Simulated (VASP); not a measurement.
# Ga35N35F (a cell with a defect) in VASP: further runs

Runs on Ga35N35F (a cell with a defect). Level: PBE. Tasks: relaxation of the atoms.

Everything below comes from runs of VASP 6.6.1. Logs are shortened: lines on timing, memory, paths and dates and some standing lists are left out, and cuts for length are marked.

## (1) The cell of the first run

The cell holds a defect, 71 atoms: a = 9.656 Å, b = 9.656 Å, c = 10.487 Å, α = 90.00°, β = 90.00°, γ = 120.00°.

## (2) Relaxation of the atoms, PBE

File INCAR:

```
  PREC = Accurate
  ENCUT = 520
  EDIFF = 1E-7
  ISMEAR = 0
  SIGMA = 0.01
  LREAL = Auto
  LASPH = True
  NELM = 100
  ALGO = Normal
  ISIF = 2
  LWAVE = False
  LCHARG = False
  GGA = PE
  IBRION = 2
  NSW = 100
  EDIFFG = -0.03
  NELECT = 638.0
  LUSENCCL = False
```

File KPOINTS:

```
Automatic mesh
0
Gamma
  1 1 1
  0.25 0.25 0.25
```

File POSCAR:

```
Ga35N35F
1.0
    9.6558640400      0.0000000000      0.0000000000
   -4.8279320200      8.3622235500      0.0000000000
    0.0000000000      0.0000000000     10.4870679900
Ga N F
35 35 1
Direct
    0.2222222200      0.1111111100      0.2495684300
    0.1111111100      0.2222222200      0.4995684300
    0.2222222200      0.1111111100      0.7495684300
    0.1111111100      0.2222222200      0.9995684300
    0.2222222200      0.4444444400      0.2495684300
    0.1111111100      0.5555555600      0.4995684300
    0.2222222200      0.4444444400      0.7495684300
    0.1111111100      0.5555555600      0.9995684300
    0.2222222200      0.7777777800      0.2495684300
    0.1111111100      0.8888888900      0.4995684300
    0.2222222200      0.7777777800      0.7495684300
    0.1111111100      0.8888888900      0.9995684300
    0.5555555600      0.1111111100      0.2495684300
    0.4444444400      0.2222222200      0.4995684300
    0.5555555600      0.1111111100      0.7495684300
    0.4444444400      0.2222222200      0.9995684300
    0.5555555600      0.4444444400      0.2495684300
    0.5555555600      0.4444444400      0.7495684300
    0.4444444400      0.5555555600      0.9995684300
    0.5555555600      0.7777777800      0.2495684300
    0.4444444400      0.8888888900      0.4995684300
    0.5555555600      0.7777777800      0.7495684300
    0.4444444400      0.8888888900      0.9995684300
    0.8888888900      0.1111111100      0.2495684300
    0.7777777800      0.2222222200      0.4995684300
    0.8888888900      0.1111111100      0.7495684300
    0.7777777800      0.2222222200      0.9995684300
    0.8888888900      0.4444444400      0.2495684300
    0.7777777800      0.5555555600      0.4995684300
    0.8888888900      0.4444444400      0.7495684300
    0.7777777800      0.5555555600      0.9995684300
    0.8888888900      0.7777777800      0.2495684300
    0.7777777800      0.8888888900      0.4995684300
    0.8888888900      0.7777777800      0.7495684300
    0.7777777800      0.8888888900      0.9995684300
    0.2222222200      0.1111111100      0.4379315700
    0.1111111100      0.2222222200      0.1879315700
    0.2222222200      0.1111111100      0.9379315700
    0.1111111100      0.2222222200      0.6879315700
    0.1111111100      0.5555555600      0.1879315700
    0.2222222200      0.4444444400      0.9379315700
    0.1111111100      0.5555555600      0.6879315700
    0.2222222200      0.7777777800      0.4379315700
    0.1111111100      0.8888888900      0.1879315700
    0.2222222200      0.7777777800      0.9379315700
    0.1111111100      0.8888888900      0.6879315700
    0.5555555600      0.1111111100      0.4379315700
    0.4444444400      0.2222222200      0.1879315700
    0.5555555600      0.1111111100      0.9379315700
    0.4444444400      0.2222222200      0.6879315700
    0.5555555600      0.4444444400      0.4379315700
    0.4444444400      0.5555555600      0.1879315700
    0.5555555600      0.4444444400      0.9379315700
    0.4444444400      0.5555555600      0.6879315700
    0.5555555600      0.7777777800      0.4379315700
    0.4444444400      0.8888888900      0.1879315700
    0.5555555600      0.7777777800      0.9379315700
    0.4444444400      0.8888888900      0.6879315700
    0.8888888900      0.1111111100      0.4379315700
    0.7777777800      0.2222222200      0.1879315700
    0.8888888900      0.1111111100      0.9379315700
    0.7777777800      0.2222222200      0.6879315700
    0.8888888900      0.4444444400      0.4379315700
    0.7777777800      0.5555555600      0.1879315700
    0.8888888900      0.4444444400      0.9379315700
    0.7777777800      0.5555555600      0.6879315700
    0.8888888900      0.7777777800      0.4379315700
    0.7777777800      0.8888888900      0.1879315700
    0.8888888900      0.7777777800      0.9379315700
    0.7777777800      0.8888888900      0.6879315700
    0.2222222200      0.4444444400      0.4379315700
```

Potentials or basis: VASP PAW PBE potentials, release 64 (Ga_d, N, F).

Started as:

```bash
cat potpaw_PBE.64/Ga_d/POTCAR potpaw_PBE.64/N/POTCAR potpaw_PBE.64/F/POTCAR > POTCAR
mpirun -np 1 vasp_std > vasp.out
```

OUTCAR:

```text
PREC = Accurate
   ENCUT = 520
   EDIFF = 1E-7
   ISMEAR = 0
   LREAL = Auto
   LASPH = True
   NELM = 100
   ISIF = 2
   GGA = PE
   IBRION = 2
   NSW = 100
   EDIFFG = -0.03
   NELECT = 638.0

 ion  position               nearest neighbor table
   1  0.222  0.111  0.250-  44 1.97  37 1.97  48 1.97  36 1.98
   2  0.111  0.222  0.500-  71 1.97  36 1.97  59 1.97  39 1.98
   3  0.222  0.111  0.750-  46 1.97  39 1.97  50 1.97  38 1.98
   4  0.111  0.222  1.000-  41 1.97  38 1.97  61 1.97  37 1.98
   5  0.222  0.444  0.250-  37 1.97  52 1.97  40 1.97  71 1.98
   6  0.111  0.556  0.500-  43 1.97  63 1.97  71 1.97  42 1.98
[... 51 lines left out ...]
  58  0.444  0.889  0.688-  15 1.97  11 1.97  22 1.97  21 1.98
  59  0.889  0.111  0.438-  33 1.97  25 1.97   2 1.97  24 1.98
  60  0.778  0.222  0.188-  28 1.97  24 1.97  13 1.97  27 1.98
  61  0.889  0.111  0.938-  35 1.97  27 1.97   4 1.97  26 1.98
  62  0.778  0.222  0.688-  30 1.97  26 1.97  15 1.97  25 1.98
  63  0.889  0.444  0.438-  25 1.97   6 1.97  29 1.97  28 1.98
  64  0.778  0.556  0.188-  32 1.97  17 1.97  28 1.97  31 1.98
  65  0.889  0.444  0.938-  27 1.97   8 1.97  31 1.97  30 1.98
  66  0.778  0.556  0.688-  34 1.97  18 1.97  30 1.97  29 1.98
  67  0.889  0.778  0.438-  29 1.97  33 1.97  10 1.97  32 1.98
  68  0.778  0.889  0.188-  24 1.97  32 1.97  20 1.97  35 1.98
  69  0.889  0.778  0.938-  31 1.97  35 1.97  12 1.97  34 1.98
  70  0.778  0.889  0.688-  26 1.97  34 1.97  22 1.97  33 1.98
  71  0.222  0.444  0.438-   2 1.97   6 1.97   5 1.98

  LATTYP: Found a hexagonal cell.
 ALAT       =     9.6558640400
 C/A-ratio  =     1.0860828142

  Lattice vectors:

 A1 = (   9.6558640400,   0.0000000000,   0.0000000000)
 A2 = (  -4.8279320200,   8.3622235500,   0.0000000000)
 A3 = (   0.0000000000,   0.0000000000,  10.4870679900)

Analysis of symmetry for initial positions (statically):
=====================================================================
 Subroutine PRICEL returns:
 Original cell was already a primitive cell.

 Routine SETGRP: Setting up the symmetry group for a
 hexagonal supercell.

 Subroutine GETGRP returns: Found  2 space group operations
 (whereof  1 operations were pure point group operations)
 out of a pool of 24 trial point group operations.

The static configuration has the point symmetry C_1 .
 The point group associated with its full space group is C_1h.

Analysis of symmetry for dynamics (positions and initial velocities):
=====================================================================
 Subroutine PRICEL returns:
 Original cell was already a primitive cell.

 Routine SETGRP: Setting up the symmetry group for a
 hexagonal supercell.
[... 245 lines left out ...]
  Thomas-Fermi vector in A             =   2.602557
   LORBIT       =      0    0 simple, 1 ext, 2 COOP (PROOUT), +10 PAW based schemes
   GGA     = PE    functional components
   LHFCALC =     F    Hartree Fock is set to
   AEXX    =    0.0000 exact exchange contribution
   IVDW    =     0    specifies the selected vdW correction
   LEPSILON=     F    determine dielectric tensor
   LRPA    =     F    only Hartree local field effects (RPA)
 conjugate gradient relaxation of ions
 non-spin polarized calculation
 Gauss-broadening in eV      SIGMA  =   0.01
  energy-cutoff  :      520.00
  volume of cell :      846.77
 maximum number of plane-waves:     22813
   NGX = 35   NGY = 35   NGZ = 39

--------------------------------------- Ionic step        1  -------------------------------------------

 number of electron     637.9999244 magnetization

 Free energy of the ion-electron system (eV)
  ---------------------------------------------------
  ext. energy  EPLUGINS =         0.00000000
  ---------------------------------------------------
  free energy    TOTEN  =      -420.55795502 eV

  energy without entropy =     -420.55795502  energy(sigma->0) =     -420.55795502

------------------------ aborting loop because EDIFF is reached ----------------------------------------

  FORCE on cell =-STRESS in cart. coord.  units (eV):
  Direction    XX          YY          ZZ          XY          YZ          ZX
  --------------------------------------------------------------------------------------
  -------------------------------------------------------------------------------------
  Total        5.0838267      9.1124018     14.2466179     -3.4888484     -1.3529483     -2.3433719
  in kB        9.6190974     17.2415555     26.9559945     -6.6012424     -2.5599106     -4.4338888
  external PRESSURE =      17.9388824 kB  Pullay stress =       0.0000000 kB
[... 296 lines left out ...]
  FREE ENERGIE OF THE ION-ELECTRON SYSTEM (eV)
  ---------------------------------------------------
  free  energy   TOTEN  =      -422.1229613015 eV

  energy  without entropy=     -422.1229613015  energy(sigma->0) =     -422.12296130

[... ionic steps 4 to 15 ...]

--------------------------------------- Ionic step       16  -------------------------------------------

 number of electron     637.9999713 magnetization

------------------------ aborting loop because EDIFF is reached ----------------------------------------
[... 205 lines left out ...]
--------------------------------------- Ionic step       18  -------------------------------------------

 number of electron     637.9999721 magnetization

 Free energy of the ion-electron system (eV)
  ---------------------------------------------------
  ext. energy  EPLUGINS =         0.00000000
  ---------------------------------------------------
  free energy    TOTEN  =      -422.42150779 eV

  energy without entropy =     -422.42150779  energy(sigma->0) =     -422.42150779

 E-fermi :   5.7094     XC(G=0): -11.4008

 val. band max:        5.6432221241   @ k =   0.5000   0.2500   0.2500
 cond. band min:       7.7946178435   @ k =   0.2500   0.2500   0.2500
 fundamental gap:      2.1513957194
 Fermi energy:         5.7093681860

 k-point     1 :       0.2500    0.2500    0.2500
  band No.  band energies     occupation
      1     -19.3980      2.00000
      2     -10.8694      2.00000
      3     -10.7030      2.00000
      4     -10.6427      2.00000
      5     -10.6054      2.00000
      6     -10.5204      2.00000
[... 991 lines left out ...]
    330       9.6878      0.00000
    331       9.7597      0.00000
 [bands above 331 left out]

------------------------ aborting loop because EDIFF is reached ----------------------------------------

  FORCE on cell =-STRESS in cart. coord.  units (eV):
  Direction    XX          YY          ZZ          XY          YZ          ZX
  --------------------------------------------------------------------------------------
  -------------------------------------------------------------------------------------
  Total       12.3239804     12.7784392     16.1147517     -0.3935728     -0.1287539     -0.2230003
  in kB       23.3181763     24.1780568     30.4906864     -0.7446783     -0.2436150     -0.4219383
  external PRESSURE =      25.9956398 kB  Pullay stress =       0.0000000 kB
[... 86 lines left out ...]
  FREE ENERGIE OF THE ION-ELECTRON SYSTEM (eV)
  ---------------------------------------------------
  free  energy   TOTEN  =      -422.4215077924 eV

  energy  without entropy=     -422.4215077924  energy(sigma->0) =     -422.42150779

 reached required accuracy - stopping structural energy minimisation
```

It took 49 min on 1 × NVIDIA H100 80GB with 1 thread of AMD EPYC 7R13 (Zen 3), shared host; peak memory 2.1 GiB.

What came out:

```yaml
Free_energy: -422.4215 eV
Energy_gained_by_relaxing: 26.2 meV/atom
Ionic_steps: 18
Largest_force_after_relaxing: 0.022 eV/Å
```

Forces in eV/Å, atoms in the order of the input:
```
Ga   0.006  0.000 -0.009
Ga  -0.003 -0.003 -0.001
Ga   0.010 -0.003  0.000
Ga   0.005 -0.010 -0.002
Ga  -0.008 -0.005  0.005
Ga  -0.004 -0.001 -0.001
Ga   0.009  0.005 -0.006
Ga  -0.006  0.010 -0.002
Ga   0.003  0.005 -0.009
Ga  -0.002 -0.001  0.002
Ga   0.002  0.010  0.000
Ga   0.001  0.001 -0.002
Ga   0.002  0.001 -0.004
Ga  -0.002  0.002  0.006
Ga  -0.004 -0.002  0.002
Ga   0.010 -0.002  0.004
Ga  -0.005  0.004 -0.004
Ga   0.014 -0.007  0.003
Ga   0.009  0.005  0.000
Ga   0.001 -0.007 -0.004
Ga   0.001 -0.003  0.006
Ga   0.001  0.016  0.003
Ga   0.003  0.009  0.004
Ga  -0.002 -0.002 -0.006
Ga  -0.010 -0.006 -0.003
Ga  -0.002 -0.007  0.002
Ga  -0.004 -0.002 -0.001
Ga  -0.003  0.000 -0.006
Ga  -0.020  0.004  0.008
Ga  -0.007  0.002  0.002
Ga   0.000  0.007 -0.002
Ga   0.005  0.003 -0.008
Ga  -0.007 -0.019  0.008
Ga   0.004  0.002  0.005
Ga   0.006 -0.004 -0.002
N   -0.002 -0.002  0.004
N    0.002  0.002  0.006
N    0.012  0.001 -0.006
N    0.002 -0.004 -0.005
N    0.003  0.001  0.006
N    0.008  0.005 -0.007
N   -0.002  0.004 -0.005
N   -0.002 -0.001  0.004
N    0.000  0.000  0.002
N    0.007  0.010 -0.006
N   -0.006 -0.004  0.003
N    0.003  0.002 -0.006
N    0.001  0.002  0.001
N    0.000  0.000 -0.009
N    0.002  0.003  0.003
N   -0.007  0.008  0.014
N    0.004  0.002  0.000
N   -0.001  0.004  0.000
N   -0.015 -0.009 -0.001
N    0.003 -0.010  0.014
N    0.002  0.000  0.001
N    0.003 -0.003  0.000
N    0.004  0.000  0.003
N   -0.009 -0.006  0.002
N   -0.001 -0.001 -0.005
N   -0.004 -0.007 -0.001
N   -0.005 -0.003  0.003
N   -0.010 -0.004  0.002
N   -0.002  0.004  0.007
N   -0.008  0.000 -0.001
N    0.004  0.004 -0.001
N    0.003  0.002 -0.001
N    0.002 -0.003  0.007
N   -0.001 -0.001 -0.014
N    0.005  0.002 -0.001
F    0.000  0.000 -0.002
```

Step by step:
| step | energy change (eV) | largest force (eV/Å) | pressure (GPa) |
| --- | --- | --- | --- |
| 1 | 0.0000 | 2.8813 | 1.79 |
| 2 | -1.4439 | 1.1447 | 2.41 |
| 3 | -1.5650 | 0.8417 | 2.13 |
| 4 | -1.7364 | 0.5346 | 2.25 |
| 5 | -1.7419 | 0.5633 | 2.28 |
| 6 | -1.7976 | 0.5064 | 2.37 |
| 7 | -1.8058 | 0.4742 | 2.42 |
| 8 | -1.8372 | 0.3276 | 2.51 |
| 9 | -1.8382 | 0.2963 | 2.53 |
| 10 | -1.8543 | 0.1614 | 2.58 |
| 11 | -1.8549 | 0.1261 | 2.59 |
| 12 | -1.8603 | 0.0972 | 2.61 |
| 13 | -1.8603 | 0.0826 | 2.61 |
| 14 | -1.8623 | 0.0468 | 2.61 |
| 15 | -1.8623 | 0.0482 | 2.61 |
| 16 | -1.8631 | 0.0323 | 2.60 |
| 17 | -1.8631 | 0.0370 | 2.60 |
| 18 | -1.8636 | 0.0218 | 2.60 |

Final structure:
```cif
data_structure
_symmetry_space_group_name_H-M 'P 1'
_symmetry_Int_Tables_number 1
_cell_length_a 9.6559
_cell_length_b 9.6559
_cell_length_c 10.4871
_cell_angle_alpha 90.000
_cell_angle_beta 90.000
_cell_angle_gamma 120.000
_cell_volume 846.77
loop_
_atom_site_label
_atom_site_type_symbol
_atom_site_fract_x
_atom_site_fract_y
_atom_site_fract_z
_atom_site_occupancy
Ga1 Ga 0.22456 0.11160 0.24922 1
Ga2 Ga 0.10190 0.20104 0.50627 1
Ga3 Ga 0.22516 0.11200 0.75019 1
Ga4 Ga 0.10996 0.22072 0.99819 1
Ga5 Ga 0.22651 0.44659 0.22705 1
Ga6 Ga 0.10190 0.56753 0.50627 1
Ga7 Ga 0.22936 0.44801 0.74864 1
Ga8 Ga 0.10996 0.55591 0.99819 1
Ga9 Ga 0.22456 0.77963 0.24922 1
Ga10 Ga 0.11159 0.88913 0.49984 1
Ga11 Ga 0.22516 0.77983 0.75019 1
Ga12 Ga 0.11070 0.88868 0.99990 1
Ga13 Ga 0.55440 0.11054 0.25257 1
Ga14 Ga 0.45042 0.23053 0.49948 1
Ga15 Ga 0.55510 0.11088 0.74911 1
Ga16 Ga 0.44600 0.22327 0.00010 1
Ga17 Ga 0.55662 0.44459 0.25498 1
Ga18 Ga 0.55295 0.44750 0.74603 1
Ga19 Ga 0.44783 0.55725 0.99351 1
Ga20 Ga 0.55662 0.77869 0.25498 1
Ga21 Ga 0.45042 0.88655 0.49948 1
Ga22 Ga 0.55295 0.77212 0.74603 1
Ga23 Ga 0.44600 0.88939 0.00010 1
Ga24 Ga 0.88726 0.10956 0.25124 1
Ga25 Ga 0.77595 0.22131 0.49931 1
Ga26 Ga 0.88670 0.10963 0.74988 1
Ga27 Ga 0.77720 0.22193 0.00043 1
Ga28 Ga 0.88726 0.44437 0.25124 1
Ga29 Ga 0.76866 0.55424 0.49853 1
Ga30 Ga 0.88670 0.44373 0.74988 1
Ga31 Ga 0.77739 0.55552 0.99992 1
Ga32 Ga 0.88872 0.77770 0.25040 1
Ga33 Ga 0.76866 0.88108 0.49853 1
Ga34 Ga 0.88800 0.77733 0.74879 1
Ga35 Ga 0.77739 0.88854 0.99992 1
N1 N 0.22450 0.11230 0.43777 1
N2 N 0.11087 0.22131 0.18901 1
N3 N 0.22224 0.11093 0.93828 1
N4 N 0.11130 0.22268 0.68899 1
N5 N 0.11087 0.55622 0.18901 1
N6 N 0.21947 0.44307 0.94144 1
N7 N 0.11130 0.55528 0.68899 1
N8 N 0.22450 0.77886 0.43777 1
N9 N 0.11169 0.88918 0.18843 1
N10 N 0.22224 0.77797 0.93828 1
N11 N 0.11199 0.88933 0.68815 1
N12 N 0.55424 0.11045 0.43980 1
N13 N 0.44417 0.22144 0.18703 1
N14 N 0.55599 0.11133 0.93787 1
N15 N 0.44507 0.22224 0.68869 1
N16 N 0.56186 0.43780 0.43325 1
N17 N 0.44781 0.55724 0.18552 1
N18 N 0.55766 0.44315 0.93869 1
N19 N 0.44370 0.55518 0.70111 1
N20 N 0.56186 0.79073 0.43325 1
N21 N 0.44417 0.88940 0.18703 1
N22 N 0.55766 0.78118 0.93869 1
N23 N 0.44507 0.88950 0.68869 1
N24 N 0.89168 0.11355 0.43883 1
N25 N 0.77789 0.22228 0.18902 1
N26 N 0.88875 0.11129 0.93810 1
N27 N 0.77812 0.22239 0.68812 1
N28 N 0.89168 0.44480 0.43883 1
N29 N 0.78002 0.55697 0.18699 1
N30 N 0.88875 0.44413 0.93810 1
N31 N 0.77867 0.55583 0.68791 1
N32 N 0.89110 0.77888 0.43841 1
N33 N 0.78002 0.88972 0.18699 1
N34 N 0.88953 0.77810 0.93756 1
N35 N 0.77867 0.88951 0.68791 1
F1 F 0.19995 0.43331 0.43032 1
```

Caveat: the cell carries a net charge on a neutralising background, which shifts energy and pressure; the cell is charged against a uniform background, so pressure and absolute levels hang on convention.

(Part 1 of 2 ends here.)
